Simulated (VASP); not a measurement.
# Mo (Im-3m) in VASP: notebook

The runs below take Mo through single point, with PBE+D3(BJ).

All numbers are computed with VASP 6.6.1; they aren't measurements. Logs are shortened: lines on timing, memory, paths and dates and some standing lists are left out, and cuts for length are marked.

### 1 The cell of the first run

Symmetry: Im-3m, No. 229, cubic system. Conventional cell: a = 3.168 Å, b = 3.168 Å, c = 3.168 Å, α = 90.00°, β = 90.00°, γ = 90.00°. Mo (site symmetry m-3m) has 14 Mo at 2.74 to 3.17 Å within 3.6 Å.

### 2 Single point, PBE+D3(BJ)

INCAR

```
PREC = Accurate
ENCUT = 500
EDIFF = 1E-6
ISMEAR = 0
SIGMA = 0.1
LREAL = F
LASPH = T
NELM = 120
ALGO = Normal
ISIF = 2
LWAVE = F
LCHARG = T
GGA = PE
IVDW = 12
LELF = T
LVHAR = T
NBANDS = 13
GGA_COMPAT = F
```

KPOINTS

```
regular mesh
0
Gamma
  8 8 8
```

POSCAR

```
Mo
1.0
   -1.5838089719      1.5838089719      1.5838089719
    1.5838089719     -1.5838089719      1.5838089719
    1.5838089719      1.5838089719     -1.5838089719
Mo
1
Direct
    0.0000000000      0.0000000000      0.0000000000
```

Potentials or basis: VASP PAW PBE potentials, release 64 (Mo_sv).

The run is started by

```sh
$ cat potpaw_PBE.64/Mo_sv/POTCAR > POTCAR
$ mpirun -np 1 vasp_std > vasp.out
```

OUTCAR:

```text
PREC = Accurate
   ENCUT = 500
   EDIFF = 1E-6
   ISMEAR = 0
   LREAL = F
   LASPH = T
   NELM = 120
   ISIF = 2
   GGA = PE
   IVDW = 12
 IVDW          = 12

 ion  position               nearest neighbor table
   1  0.000  0.000  0.000-

  LATTYP: Found a body centered cubic cell.
 ALAT       =     3.1676179438

  Lattice vectors:

 A1 = (  -1.5838089719,   1.5838089719,   1.5838089719)
 A2 = (   1.5838089719,  -1.5838089719,   1.5838089719)
 A3 = (   1.5838089719,   1.5838089719,  -1.5838089719)

Analysis of symmetry for initial positions (statically):
=====================================================================
 Subroutine PRICEL returns:
 Original cell was already a primitive cell.

 Routine SETGRP: Setting up the symmetry group for a
 body centered cubic supercell.

 Subroutine GETGRP returns: Found 48 space group operations
 (whereof 48 operations were pure point group operations)
 out of a pool of 48 trial point group operations.

The static configuration has the point symmetry O_h .

Analysis of symmetry for dynamics (positions and initial velocities):
=====================================================================
 Subroutine PRICEL returns:
 Original cell was already a primitive cell.

 Routine SETGRP: Setting up the symmetry group for a
 body centered cubic supercell.

 Subroutine GETGRP returns: Found 48 space group operations
 (whereof 48 operations were pure point group operations)
 out of a pool of 48 trial point group operations.

The dynamic configuration has the point symmetry O_h .

 Subroutine INISYM returns: Found 48 space group operations
 (whereof 48 operations are pure point group operations),
 and found     1 'primitive' translations

----------------------------------------------------------------------------------------

                                     Primitive cell

  volume of cell :      15.8916

  direct lattice vectors                    reciprocal lattice vectors
    -1.583808972  1.583808972  1.583808972     0.000000000  0.315694638  0.315694638
     1.583808972 -1.583808972  1.583808972     0.315694638  0.000000000  0.315694638
     1.583808972  1.583808972 -1.583808972     0.315694638  0.315694638  0.000000000

  length of vectors
     2.743237609  2.743237609  2.743237609     0.446459639  0.446459639  0.446459639

  position of ions in fractional coordinates (direct lattice)
     0.000000000  0.000000000  0.000000000

  ion indices of the primitive-cell ions
   primitive index   ion index
                 1           1

----------------------------------------------------------------------------------------

 KPOINTS: regular mesh

Automatic generation of k-mesh.
 Grid dimensions read from file:
 generate k-points for:    8    8    8

 Generating k-lattice:

  Cartesian coordinates                     Fractional coordinates (reciprocal lattice)
     0.000000000  0.039461830  0.039461830     0.125000000  0.000000000  0.000000000
     0.039461830  0.000000000  0.039461830     0.000000000  0.125000000  0.000000000
     0.039461830  0.039461830  0.000000000     0.000000000  0.000000000  0.125000000

  Length of vectors
     0.055807455  0.055807455  0.055807455

  Shift w.r.t. Gamma in fractional coordinates (k-lattice)
     0.000000000  0.000000000  0.000000000

 Subroutine IBZKPT returns following result:
 ===========================================

 Found     29 irreducible k-points:

 Following reciprocal coordinates:
            Coordinates               Weight
  0.000000  0.000000  0.000000      1.000000
  0.125000  0.000000  0.000000     12.000000
  0.250000  0.000000  0.000000     12.000000
  0.375000  0.000000  0.000000     12.000000
  0.500000  0.000000  0.000000      6.000000
  0.125000  0.125000  0.000000     24.000000
[... 16 lines left out ...]
 -0.250000  0.250000  0.250000      6.000000
 -0.375000  0.375000  0.250000     24.000000
 [... further k-points ...]
   k-points           NKPTS =     29   k-points in BZ     NKDIM =     29   number of bands    NBANDS=     13
   number of dos      NEDOS =    301   number of ions     NIONS =      1
   total plane-waves  NPLWV =   8000
   dimension x,y,z NGX =    20 NGY =   20 NGZ =   20
   dimension x,y,z NGXF=    40 NGYF=   40 NGZF=   40
   ions per type =               1
   NGX,Y,Z   is equivalent  to a cutoff of  12.12, 12.12, 12.12 a.u.
   NGXF,Y,Z  is equivalent  to a cutoff of  24.24, 24.24, 24.24 a.u.
 SYSTEM =  unknown system
   PREC   = accura    normal or accurate (medium, high low for compatibility)
   ISTART =      0    job   : 0-new  1-cont  2-samecut
   ICHARG =      2    charge: 1-file 2-atom 10-const
   ISPIN  =      1    spin polarized calculation?
   LNONCOLLINEAR =      F non collinear calculations
   LSORBIT =      F    spin-orbit coupling
   LASPH  =      T    aspherical Exc in radial PAW
   ENCUT  =  500.0 eV  36.75 Ry    6.06 a.u.   5.00  5.00  5.00*2*pi/ulx,y,z
   NELM   =    120;   NELMIN=  2; NELMDL= -5     # of ELM steps
   EDIFF  = 0.1E-05   stopping-criterion for ELM
   LREAL  =      F    real-space projection
[... 7 lines left out ...]
   TEBEG  =    0.0;   TEEND  =   0.0 temperature during run
   PSTRESS=    0.0 pullay stress
   NELECT =      14.0000    total number of electrons
   NUPDOWN=      -1.0000    fix difference up-down
   EMIN   =  10.00;   EMAX   =-10.00  energy-range for DOS
   EFERMI =   0.00;   METHOD = LEGACY
   ISMEAR =     0;   SIGMA  =   0.10  broadening in eV -4-tet -1-fermi 0-gaus
   EFERMI_NEDOS =   21; number of points for ismear=-14 and -15
   IALGO  =     38    algorithm
   IMIX   =      4    mixing-type and parameters
     AMIX     =   0.40;   BMIX     =  1.00
     AMIX_MAG =   1.60;   BMIX_MAG =  1.00
  volume/ion in A,a.u.               =      15.89       107.24
  Fermi-wavevector in a.u.,A,eV,Ry     =   1.569380  2.965698 33.510508  2.462953
  Thomas-Fermi vector in A             =   2.671271
   LORBIT       =      0    0 simple, 1 ext, 2 COOP (PROOUT), +10 PAW based schemes
   GGA     = PE    functional components
   LHFCALC =     F    Hartree Fock is set to
   AEXX    =    0.0000 exact exchange contribution
   IVDW    =    12    specifies the selected vdW correction
   LEPSILON=     F    determine dielectric tensor
   LRPA    =     F    only Hartree local field effects (RPA)
 non-spin polarized calculation
 Gauss-broadening in eV      SIGMA  =   0.10
  energy-cutoff  :      500.00
  volume of cell :       15.89
 maximum number of plane-waves:       420
   NGX =  9   NGY =  9   NGZ =  9

 number of electron      14.0000005 magnetization

 Free energy of the ion-electron system (eV)
  ---------------------------------------------------
  ext. energy  EPLUGINS =         0.00000000
  ---------------------------------------------------
  free energy    TOTEN  =       -10.91528800 eV

  energy without entropy =      -10.91105259  energy(sigma->0) =      -10.91317030

 E-fermi :  12.2046     XC(G=0): -13.2995

 val. band max:       12.2016529264   @ k =  -0.2500   0.2500   0.1250
 cond. band min:      12.2990031475   @ k =   0.3750   0.0000   0.0000
 fundamental gap:      0.0973502211
 Fermi energy:        12.2046007483

 k-point     1 :       0.0000    0.0000    0.0000
  band No.  band energies     occupation
      1     -48.9612      2.00000
      2     -22.2639      2.00000
      3     -22.2639      2.00000
      4     -22.2639      2.00000
      5       5.1486      2.00000
      6      10.9908      2.00000
      7      10.9908      2.00000
      8      10.9908      2.00000
      9      13.9557      0.00000
     10      13.9557      0.00000
     11      27.1360      0.00000
     12      27.1360      0.00000
     13      27.1360      0.00000

 k-point     2 :       0.1250    0.0000    0.0000
  band No.  band energies     occupation
      1     -48.9257      2.00000
      2     -22.4700      2.00000
      3     -22.3279      2.00000
      4     -22.2653      2.00000
      5       5.7973      2.00000
      6      10.6363      2.00000
      7      10.9031      2.00000
      8      11.6168      2.00000
      9      13.5345      0.00000
     10      13.9740      0.00000
     11      27.5344      0.00000
     12      28.2226      0.00000
     13      28.2493      0.00000

 k-point     3 :       0.2500    0.0000    0.0000
  band No.  band energies     occupation
      1     -48.8388      2.00000
      2     -22.9500      2.00000
      3     -22.4798      2.00000
      4     -22.2689      2.00000
      5       7.1051      2.00000
      6       9.8857      2.00000
      7      10.7862      2.00000
      8      13.3535      0.00000
      9      13.4368      0.00000
     10      14.1123      0.00000
     11      27.0702      0.00000
     12      28.3225      0.00000
     13      31.2000      0.00000
[... 305 lines left out ...]
 k-point    23 :      -0.2500    0.2500    0.2500
  band No.  band energies     occupation
      1     -48.7340      2.00000
      2     -22.9750      2.00000
      3     -22.7144      2.00000
      4     -22.7144      2.00000
      5       8.6078      2.00000
      6       9.7303      2.00000
      7      11.7160      2.00000
      8      11.7160      2.00000
      9      13.1784      0.00000
     10      15.6681      0.00000
     11      27.4331      0.00000
     12      30.4103      0.00000
     13      30.7026      0.00000

 k-point    24 :      -0.3750    0.3750    0.2500
  band No.  band energies     occupation
      1     -48.6586      2.00000
      2     -23.2506      2.00000
      3     -22.8748      2.00000
      4     -22.7535      2.00000
      5       8.4719      2.00000
      6       9.0200      2.00000
      7      11.7116      2.00000
      8      12.5292      0.00000
      9      15.1443      0.00000
     10      17.2138      0.00000
     11      25.9260      0.00000
     12      27.9369      0.00000
     13      29.0410      0.00000

 [... further k-points ...]

------------------------ aborting loop because EDIFF is reached ----------------------------------------

 Edisp (eV)   -0.70160

 E8    (eV) :    -0.3305

  FORCE on cell =-STRESS in cart. coord.  units (eV):
  Direction    XX          YY          ZZ          XY          YZ          ZX
  --------------------------------------------------------------------------------------
  -------------------------------------------------------------------------------------
  Total      -0.78773    -0.78773    -0.78773     0.00000     0.00000     0.00000
  in kB     -79.41762   -79.41762   -79.41762     0.00000     0.00000     0.00000
  external pressure =      -79.42 kB  Pullay stress =        0.00 kB

 VOLUME and BASIS-vectors are now :
 -----------------------------------------------------------------------------
  energy-cutoff  :      500.00
  volume of cell :       15.89
      direct lattice vectors                 reciprocal lattice vectors
    -1.583808972  1.583808972  1.583808972     0.000000000  0.315694638  0.315694638
     1.583808972 -1.583808972  1.583808972     0.315694638  0.000000000  0.315694638
     1.583808972  1.583808972 -1.583808972     0.315694638  0.315694638  0.000000000

 POSITION                                       TOTAL-FORCE (eV/Angst)
 -----------------------------------------------------------------------------------
      0.00000      0.00000      0.00000         0.000000     -0.000000     -0.000000
 -----------------------------------------------------------------------------------
    total drift:                                0.000000     -0.000000      0.000000

  FREE ENERGIE OF THE ION-ELECTRON SYSTEM (eV)
  ---------------------------------------------------
  free  energy   TOTEN  =       -11.6168893629 eV

  energy  without entropy=      -11.6126539479  energy(sigma->0) =      -11.61477166
```

Run time: 4.8 s. Hardware: 1 thread of Intel Xeon Platinum 8259CL at 2.50GHz (Skylake/Cascade Lake), shared host; peak memory 0.13 GiB.

What came out:

```yaml
Free_energy: -11.6169 eV
Pressure: -7.9 GPa
Band_gap_on_the_k_mesh: zero (bands 7 and 8 overlap by 5.22 eV)
Dispersion_energy_per_atom: -0.702 eV
```

Caveat: the cell stands under tension.

### 3 Single point, PBE+D3(BJ)

This run uses another cell than the first one, of 15.37 Å³/atom.

INCAR

```
ALGO     = Normal         # electronic algorithm
EDIFF    = 1E-6           # SCF threshold, eV
ENCUT    = 500            # plane-wave cutoff, eV
GGA      = PE             # functional
GGA_COMPAT= F            
ISIF     = 2              # what is computed and relaxed
ISMEAR   = 0              # smearing method
IVDW     = 12             # dispersion correction
LASPH    = T              # aspherical terms in the spheres
LCHARG   = T              # write CHGCAR
LELF     = T              # ELF
LREAL    = F              # projectors in reciprocal space
LVHAR    = T            
LWAVE    = F              # write WAVECAR
NBANDS   = 13             # bands
NELM     = 120            # most SCF steps
PREC     = Accurate       # precision mode
SIGMA    = 0.1            # smearing width, eV
```

KPOINTS

```
k-points
0
Gamma
  8 8 8
```

POSCAR

```
Mo
1.0
   -1.5663038707      1.5663038707      1.5663038707
    1.5663038707     -1.5663038707      1.5663038707
    1.5663038707      1.5663038707     -1.5663038707
Mo
1
Direct
    0.0000000000      0.0000000000      0.0000000000
```

Potentials or basis: VASP PAW PBE potentials, release 64 (Mo_sv).

The run is started by

```sh
$ cat potpaw_PBE.64/Mo_sv/POTCAR > POTCAR
$ mpirun -np 1 vasp_std > vasp.out
```

Wall time 4.7 s (1 thread of Intel Xeon Platinum 8259CL at 2.50GHz (Skylake/Cascade Lake), shared host); peak memory 0.13 GiB.

It converged, with:

```yaml
Free_energy: -11.6291 eV
Pressure: 0.6 GPa
Band_gap_on_the_k_mesh: zero (bands 7 and 8 overlap by 5.47 eV)
Dispersion_energy_per_atom: -0.727 eV
```

Levels at points of the mesh, in eV from the Fermi level:
```
           k point  band 4  band 5  band 6  band 7  band 8  band 9  band 10  band 11
(0.00, 0.00, 0.00)  -34.40   -7.17   -1.28   -1.28   -1.28    1.81     1.81    14.98
(0.50, 0.00, 0.00)  -34.41   -5.31   -3.37    1.81    1.85    2.49     4.98    12.03
(0.50, 0.50, 0.50)  -35.41   -5.45   -5.45    4.19    4.19    4.19     9.31     9.31
```

The gap in the log of VASP goes by the Fermi energy; the results here count the filled bands.